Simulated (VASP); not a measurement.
# Ni (P6_3/mmc) in VASP: further runs

Ni is run at these levels: LDA; tasks: single point.

All numbers are computed with VASP 6.6.1; they aren't measurements. Logs are shortened: lines on timing, memory, paths and dates and some standing lists are left out, and cuts for length are marked.

### 1 The cell of the first run

The structure is hexagonal, space group P6_3/mmc (No. 194). The conventional cell has a = 2.416 Å, b = 2.416 Å, c = 3.973 Å, α = 90.00°, β = 90.00°, γ = 120.00°. Within 3.2 Å of Ni (site symmetry -6m2) lie 12 Ni at 2.42 to 2.43 Å.

This isn't the form of Ni at room conditions, which is fcc.

### 2 Single point, LDA

Contents of INCAR:

```
PREC = Accurate
ENCUT = 520
EDIFF = 1E-6
ISMEAR = -1
SIGMA = 0.1
LREAL = F
LASPH = T
NELM = 100
ALGO = Normal
ISIF = 2
LWAVE = F
LCHARG = F
GGA = CA
NBANDS = 17
```

Contents of KPOINTS:

```
regular mesh
0
Gamma
  14 14 8
```

Contents of POSCAR:

```
Ni
1.0
    2.4162110961      0.0000000000      0.0000000000
   -1.2081055480      2.0925001901      0.0000000000
    0.0000000000      0.0000000000      3.9731629570
Ni
2
Direct
    0.3333333333      0.6666666667      0.2500000000
    0.6666666667      0.3333333333      0.7500000000
```

Potentials or basis: VASP PAW LDA potentials, release 64 (Ni).

Run with:

```bash
cat potpaw_LDA.64/Ni/POTCAR > POTCAR
mpirun -np 1 vasp_std > vasp.out
```

OUTCAR:

```text
PREC = Accurate
   ENCUT = 520
   EDIFF = 1E-6
   ISMEAR = -1
   LREAL = F
   LASPH = T
   NELM = 100
   ISIF = 2
   GGA = CA

 ion  position               nearest neighbor table
   1  0.333  0.667  0.250-   2 2.43   2 2.43   2 2.43   2 2.43   2 2.43   2 2.43
   2  0.667  0.333  0.750-   1 2.43   1 2.43   1 2.43   1 2.43   1 2.43   1 2.43

  LATTYP: Found a hexagonal cell.
 ALAT       =     2.4162110961
 C/A-ratio  =     1.6443774153

  Lattice vectors:

 A1 = (   2.4162110961,   0.0000000000,   0.0000000000)
 A2 = (  -1.2081055480,   2.0925001901,   0.0000000000)
 A3 = (   0.0000000000,   0.0000000000,   3.9731629570)

Analysis of symmetry for initial positions (statically):
=====================================================================
 Subroutine PRICEL returns:
 Original cell was already a primitive cell.

 Routine SETGRP: Setting up the symmetry group for a
 hexagonal supercell.

 Subroutine GETGRP returns: Found 24 space group operations
 (whereof 12 operations were pure point group operations)
 out of a pool of 24 trial point group operations.

The static configuration has the point symmetry D_3d.
 The point group associated with its full space group is D_6h.

Analysis of symmetry for dynamics (positions and initial velocities):
=====================================================================
 Subroutine PRICEL returns:
 Original cell was already a primitive cell.

 Routine SETGRP: Setting up the symmetry group for a
 hexagonal supercell.

 Subroutine GETGRP returns: Found 24 space group operations
 (whereof 12 operations were pure point group operations)
 out of a pool of 24 trial point group operations.

The dynamic configuration has the point symmetry D_3d.
 The point group associated with its full space group is D_6h.

 Subroutine INISYM returns: Found 24 space group operations
 (whereof 12 operations are pure point group operations),
 and found     1 'primitive' translations

----------------------------------------------------------------------------------------

                                     Primitive cell

  volume of cell :      20.0880

  direct lattice vectors                    reciprocal lattice vectors
     2.416211096  0.000000000  0.000000000     0.413871123  0.238948604  0.000000000
    -1.208105548  2.092500190  0.000000000     0.000000000  0.477897209  0.000000000
     0.000000000  0.000000000  3.973162957     0.000000000  0.000000000  0.251688645

  length of vectors
     2.416211096  2.416211096  3.973162957     0.477897209  0.477897209  0.251688645

  position of ions in fractional coordinates (direct lattice)
     0.333333333  0.666666667  0.250000000
     0.666666667  0.333333333  0.750000000

  ion indices of the primitive-cell ions
   primitive index   ion index
                 1           1
                 2           2

----------------------------------------------------------------------------------------

 KPOINTS: regular mesh

Automatic generation of k-mesh.
 Grid dimensions read from file:
 generate k-points for:   14   14    8

 Generating k-lattice:

  Cartesian coordinates                     Fractional coordinates (reciprocal lattice)
     0.029562223  0.017067757  0.000000000     0.071428571  0.000000000  0.000000000
     0.000000000  0.034135515  0.000000000     0.000000000  0.071428571  0.000000000
     0.000000000  0.000000000  0.031461081     0.000000000  0.000000000  0.125000000

  Length of vectors
     0.034135515  0.034135515  0.031461081

  Shift w.r.t. Gamma in fractional coordinates (k-lattice)
     0.000000000  0.000000000  0.000000000

 Subroutine IBZKPT returns following result:
 ===========================================

 Found    120 irreducible k-points:

 Following reciprocal coordinates:
            Coordinates               Weight
  0.000000  0.000000  0.000000      1.000000
  0.071429  0.000000  0.000000      6.000000
  0.142857 -0.000000  0.000000      6.000000
  0.214286  0.000000  0.000000      6.000000
  0.285714 -0.000000  0.000000      6.000000
  0.357143  0.000000  0.000000      6.000000
[... 16 lines left out ...]
  0.285714  0.285714  0.000000      6.000000
  0.357143  0.285714  0.000000      6.000000
 [... further k-points ...]
   k-points           NKPTS =    120   k-points in BZ     NKDIM =    120   number of bands    NBANDS=     17
   number of dos      NEDOS =    301   number of ions     NIONS =      2
   total plane-waves  NPLWV =   9720
   dimension x,y,z NGX =    18 NGY =   18 NGZ =   30
   dimension x,y,z NGXF=    36 NGYF=   36 NGZF=   60
   ions per type =               2
   NGX,Y,Z   is equivalent  to a cutoff of  12.38, 12.38, 12.55 a.u.
   NGXF,Y,Z  is equivalent  to a cutoff of  24.77, 24.77, 25.11 a.u.
 SYSTEM =  unknown system
   PREC   = accura    normal or accurate (medium, high low for compatibility)
   ISTART =      0    job   : 0-new  1-cont  2-samecut
   ICHARG =      2    charge: 1-file 2-atom 10-const
   ISPIN  =      1    spin polarized calculation?
   LNONCOLLINEAR =      F non collinear calculations
   LSORBIT =      F    spin-orbit coupling
   LASPH  =      T    aspherical Exc in radial PAW
   ENCUT  =  520.0 eV  38.22 Ry    6.18 a.u.   4.49  4.49  7.39*2*pi/ulx,y,z
   NELM   =    100;   NELMIN=  2; NELMDL= -5     # of ELM steps
   EDIFF  = 0.1E-05   stopping-criterion for ELM
   LREAL  =      F    real-space projection
   EDIFFG = 0.1E-04   stopping-criterion for IOM
   NSW    =      0    number of steps for IOM
   IBRION =     -1    ionic relax: 0-MD 1-quasi-New 2-CG
   NFREE  =      0    steps in history (QN), initial steepest desc. (CG)
   ISIF   =      2    stress and relaxation
   ISYM   =      2    0-nonsym 1-usesym 2-fastsym
   POTIM  = 0.5000    time-step for ionic-motion
   TEBEG  =    0.0;   TEEND  =   0.0 temperature during run
   PSTRESS=    0.0 pullay stress
   NELECT =      20.0000    total number of electrons
   NUPDOWN=      -1.0000    fix difference up-down
   EMIN   =  10.00;   EMAX   =-10.00  energy-range for DOS
   EFERMI =   0.00;   METHOD = LEGACY
   ISMEAR =    -1;   SIGMA  =   0.10  broadening in eV -4-tet -1-fermi 0-gaus
   EFERMI_NEDOS =   21; number of points for ismear=-14 and -15
   IALGO  =     38    algorithm
   IMIX   =      4    mixing-type and parameters
     AMIX     =   0.40;   BMIX     =  1.00
     AMIX_MAG =   1.60;   BMIX_MAG =  1.00
  volume/ion in A,a.u.               =      10.04        67.78
  Fermi-wavevector in a.u.,A,eV,Ry     =   1.634704  3.089143 36.358286  2.672259
  Thomas-Fermi vector in A             =   2.726299
   LORBIT       =      0    0 simple, 1 ext, 2 COOP (PROOUT), +10 PAW based schemes
   GGA     = CA    functional components
   LHFCALC =     F    Hartree Fock is set to
   AEXX    =    0.0000 exact exchange contribution
   IVDW    =     0    specifies the selected vdW correction
   LEPSILON=     F    determine dielectric tensor
   LRPA    =     F    only Hartree local field effects (RPA)
 non-spin polarized calculation
  energy-cutoff  :      520.00
  volume of cell :       20.09
 maximum number of plane-waves:       557
 NGX is ok and might be reduce to    18
   NGX =  9   NGY =  9   NGZ = 15

 number of electron      19.9999973 magnetization

 Free energy of the ion-electron system (eV)
  ---------------------------------------------------
  ext. energy  EPLUGINS =         0.00000000
  ---------------------------------------------------
  free energy    TOTEN  =       -13.13367063 eV

  energy without entropy =      -12.95470248  energy(sigma->0) =      -13.04418656

 E-fermi :  10.1161     XC(G=0): -14.0909

 val. band max:       10.1129593286   @ k =   0.4286   0.0000   0.3750
 cond. band min:      10.1162150407   @ k =   0.3571   0.2143   0.2500
 fundamental gap:      0.0032557121
 Fermi energy:        10.1160585406

 k-point     1 :       0.0000    0.0000    0.0000
  band No.  band energies     occupation
      1       0.6853      2.00000
      2       5.1617      2.00000
      3       7.9512      2.00000
      4       8.0581      2.00000
      5       8.0581      2.00000
      6       8.3695      2.00000
[... 9 lines left out ...]
     16      36.1662      0.00000
     17      36.5322      0.00000

 k-point     2 :       0.0714    0.0000    0.0000
  band No.  band energies     occupation
      1       0.8747      2.00000
      2       5.2841      2.00000
      3       7.8180      2.00000
      4       8.1466      2.00000
      5       8.1641      2.00000
      6       8.3235      2.00000
[... 9 lines left out ...]
     16      34.3134      0.00000
     17      36.6334      0.00000

 k-point     3 :       0.1429   -0.0000    0.0000
  band No.  band energies     occupation
      1       1.4299      2.00000
      2       5.6104      2.00000
      3       7.5852      2.00000
      4       7.9018      2.00000
      5       8.1537      2.00000
      6       8.4011      2.00000
[... 9 lines left out ...]
     16      33.3112      0.00000
     17      35.8412      0.00000

 k-point     4 :       0.2143    0.0000    0.0000
  band No.  band energies     occupation
      1       2.3070      2.00000
      2       5.9898      2.00000
      3       7.2154      2.00000
      4       7.3604      2.00000
      5       8.0065      2.00000
      6       8.4691      2.00000
[... 9 lines left out ...]
     16      32.3481      0.00000
     17      32.7396      0.00000

 k-point     5 :       0.2857   -0.0000    0.0000
  band No.  band energies     occupation
      1       3.4058      2.00000
      2       6.1419      2.00000
      3       6.6893      2.00000
      4       7.2924      2.00000
      5       7.9846      2.00000
      6       8.2833      2.00000
[... 9 lines left out ...]
     16      29.7627      0.00000
     17      30.6393      0.00000

 k-point     6 :       0.3571    0.0000    0.0000
  band No.  band energies     occupation
      1       4.5094      2.00000
      2       6.0194      2.00000
      3       6.3214      2.00000
      4       7.3852      2.00000
      5       8.1282      2.00000
      6       8.1598      2.00000
[... 9 lines left out ...]
     16      27.0608      0.00000
     17      28.1611      0.00000

 k-point     7 :       0.4286    0.0000    0.0000
  band No.  band energies     occupation
      1       5.2741      2.00000
      2       5.8393      2.00000
      3       6.1049      2.00000
      4       7.6393      2.00000
      5       8.0261      2.00000
      6       8.0947      2.00000
[... 9 lines left out ...]
     16      25.7907      0.00000
     17      26.2028      0.00000

 k-point     8 :       0.5000   -0.0000    0.0000
  band No.  band energies     occupation
      1       5.5632      2.00000
      2       5.7097      2.00000
      3       6.0335      2.00000
      4       7.8190      2.00000
      5       7.9906      2.00000
      6       8.0539      2.00000
[... 9 lines left out ...]
     16      24.6019      0.00000
     17      25.9044      0.00000
[... 203 lines left out ...]
      1       5.8844      2.00000
      2       6.0025      2.00000
      3       6.1279      2.00000
      4       7.4094      2.00000
      5       7.8618      2.00000
      6       7.9921      2.00000
[... 9 lines left out ...]
     16      23.7689      0.00000
     17      25.1754      0.00000

 k-point    20 :       0.2143    0.2143    0.0000
  band No.  band energies     occupation
      1       4.9002      2.00000
      2       6.4112      2.00000
      3       6.6011      2.00000
      4       6.6861      2.00000
      5       7.7858      2.00000
      6       8.1874      2.00000
[... 9 lines left out ...]
     16      29.1309      0.00000
     17      29.3724      0.00000

 k-point    21 :       0.2857    0.2143    0.0000
  band No.  band energies     occupation
      1       5.7622      2.00000
      2       6.2799      2.00000
      3       6.4317      2.00000
      4       6.8158      2.00000
      5       7.7144      2.00000
      6       8.1425      2.00000
[... 9 lines left out ...]
     16      26.7061      0.00000
     17      27.9969      0.00000

 k-point    22 :       0.3571    0.2143    0.0000
  band No.  band energies     occupation
      1       6.1441      2.00000
      2       6.2184      2.00000
      3       6.3071      2.00000
      4       7.0394      2.00000
      5       7.7435      2.00000
      6       7.9541      2.00000
[... 9 lines left out ...]
     16      24.5651      0.00000
     17      25.8956      0.00000

 k-point    23 :       0.2857    0.2857    0.0000
  band No.  band energies     occupation
      1       6.2662      2.00000
      2       6.2791      2.00000
      3       6.6144      2.00000
      4       6.6800      2.00000
      5       7.6807      2.00000
      6       7.9473      2.00000
[... 9 lines left out ...]
     16      25.7812      0.00000
     17      26.7043      0.00000

 k-point    24 :       0.3571    0.2857    0.0000
  band No.  band energies     occupation
      1       6.2676      2.00000
      2       6.4281      2.00000
      3       6.5293      2.00000
      4       6.8208      2.00000
      5       7.7235      2.00000
      6       7.8174      2.00000
[... 9 lines left out ...]
     16      24.2875      0.00000
     17      26.0924      0.00000

 [... further k-points ...]
[... 5 lines left out ...]
  --------------------------------------------------------------------------------------
  -------------------------------------------------------------------------------------
  Total       -0.0131533     -0.0131533     -0.0149478     -0.0000000      0.0000000      0.0000000
  in kB       -1.0490784     -1.0490784     -1.1922085     -0.0000000      0.0000000      0.0000000
  external PRESSURE =      -1.0967884 kB  Pullay stress =       0.0000000 kB

 VOLUME and BASIS-vectors are now :
 -----------------------------------------------------------------------------
  energy-cutoff  :      520.00
  volume of cell :       20.09
      direct lattice vectors                 reciprocal lattice vectors
     2.416211096  0.000000000  0.000000000     0.413871123  0.238948604  0.000000000
    -1.208105548  2.092500190  0.000000000     0.000000000  0.477897209  0.000000000
     0.000000000  0.000000000  3.973162957     0.000000000  0.000000000  0.251688645

 POSITION                                       TOTAL-FORCE (eV/Angst)
 -----------------------------------------------------------------------------------
     -0.00000      1.39500      0.99329         0.000000      0.000000      0.000000
      1.20811      0.69750      2.97987        -0.000000     -0.000000      0.000000
 -----------------------------------------------------------------------------------
    total drift:                               -0.000000      0.000000     -0.000000

  FREE ENERGIE OF THE ION-ELECTRON SYSTEM (eV)
  ---------------------------------------------------
  free  energy   TOTEN  =       -13.1336706335 eV

  energy  without entropy=      -12.9547024808  energy(sigma->0) =      -13.04418656
```

It took 40 s on 1 thread of Intel Xeon 8259CL, shared host; peak memory 0.14 GiB.

What came out:

```
Free energy            : -13.1337 eV
Pressure               : -0.1 GPa
Band gap on the k mesh : zero (bands 10 and 11 overlap by 0.61 eV)
```

Caveat: the run has no spin polarisation. Spin polarisation is off, so any magnetic state and its effect on volume and gap are missing.

### 3 Single point, LDA (9.64 Å³/atom)

This run uses another cell than the first one, of 9.64 Å³/atom.

Contents of INCAR:

```
SYSTEM = Ni
  PREC = Accurate
  ENCUT = 520
  EDIFF = 1E-6
  ISMEAR = -1
  SIGMA = 0.1
  LREAL = .FALSE.
  LASPH = .TRUE.
  NELM = 60
  ALGO = Normal
  ISIF = 2
  LWAVE = .FALSE.
  LCHARG = .TRUE.
  GGA = CA
  LELF = .TRUE.
  LVHAR = .TRUE.
  NBANDS = 17
```

Contents of KPOINTS:

```
Automatic mesh
0
G
  17 17 9
  0 0 0
```

Contents of POSCAR:

```
Ni
1.0
    2.3835555917      0.0000000000      0.0000000000
   -1.1917777959      2.0642196937      0.0000000000
    0.0000000000      0.0000000000      3.9194649832
Ni
2
Direct
    0.3333333333      0.6666666667      0.2500000000
    0.6666666667      0.3333333333      0.7500000000
```

Potentials or basis: VASP PAW LDA potentials, release 64 (Ni).

Run with:

```bash
cat potpaw_LDA.64/Ni/POTCAR > POTCAR
mpirun -np 1 vasp_std > vasp.out
```

Run time: 69 s. Hardware: 1 thread of Intel Xeon 8259CL, shared host; peak memory 0.15 GiB.

It converged, with:

```yaml
Free_energy: -13.1066 eV
Pressure: 11.1 GPa
Band_gap_on_the_k_mesh: zero (bands 10 and 11 overlap by 0.57 eV)
```

Levels at points of the mesh, in eV from the Fermi level:
```csv
k point,band 8,band 9,band 10,band 11,band 12,band 13
"(0.00, 0.00, 0.00)",-1.34,-1.34,-0.44,-0.19,-0.19,6.83
```

Caveat: the cell stands under pressure; the run has no spin polarisation. Spin polarisation is off, so any magnetic state and its effect on volume and gap are missing.

(Part 1 of 2 ends here.)
